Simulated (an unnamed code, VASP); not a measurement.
# SrHf in VASP and in the unnamed code

```xyz
2
Lattice="3.7692 0.0000 0.0000 0.0000 3.7692 0.0000 0.0000 0.0000 3.7692" Properties=species:S:1:pos:R:3 pbc="T T T"
Sr    0.0000    0.0000    0.0000
Hf    1.8846    1.8846    1.8846
```

Alike in both runs: task relaxation of cell and atoms; functional PBE; k mesh 4 × 4 × 4; occupations gaussian, width 0.1 eV; no spin polarisation.

|  | VASP | unnamed code |
| --- | --- | --- |
| version | VASP 6.6.1 | unnamed code |
| potentials or method | VASP PAW PBE potentials, release 64 (Sr_sv, Hf_pv), cutoff 600 eV | scalar-relativistic, plane waves, PAW |
| valence electrons in the cell | 20 | 36 |

The unnamed code gave:

| Property | Result |
| --- | --- |
| gap on the k mesh at the Fermi level, each at its own relaxed structure (eV) | none |
| relaxed volume (Å³/atom) | 31.72 |
| relaxed length of the cell vector where the two differ most in proportion (Å) | 3.988 |

What did VASP give for the same quantities?

gap on the k mesh at the Fermi level, each at its own relaxed structure (eV): none; relaxed volume (Å³/atom): 31.84; relaxed length of the cell vector where the two differ most in proportion (Å): 3.993.

A gap of «none» marks a metal or a gap that the smearing closes. VASP's potentials hold 20 valence electrons a cell and the unnamed code's 36, so a difference there can come from the potentials and not from the codes.

The k mesh is coarse, so the values compare programs but aren't converged. Spin-orbit coupling is off throughout. Noted on VASP's run: the volume moved by over 15 %.

Run times:

- unnamed code: 4 s of wall time on 1 thread of an Arm Neoverse V2, started by `dft run input.yaml --threads 1 --pin off --max-ram 2560MiB --backend cpu --events-out ev --progress --plain --runs-dir out`.

Each time is that of a single run on a shared host, so it is rough. The unnamed code's time covers its whole relaxation, of 4 steps. The unnamed code was a development build.
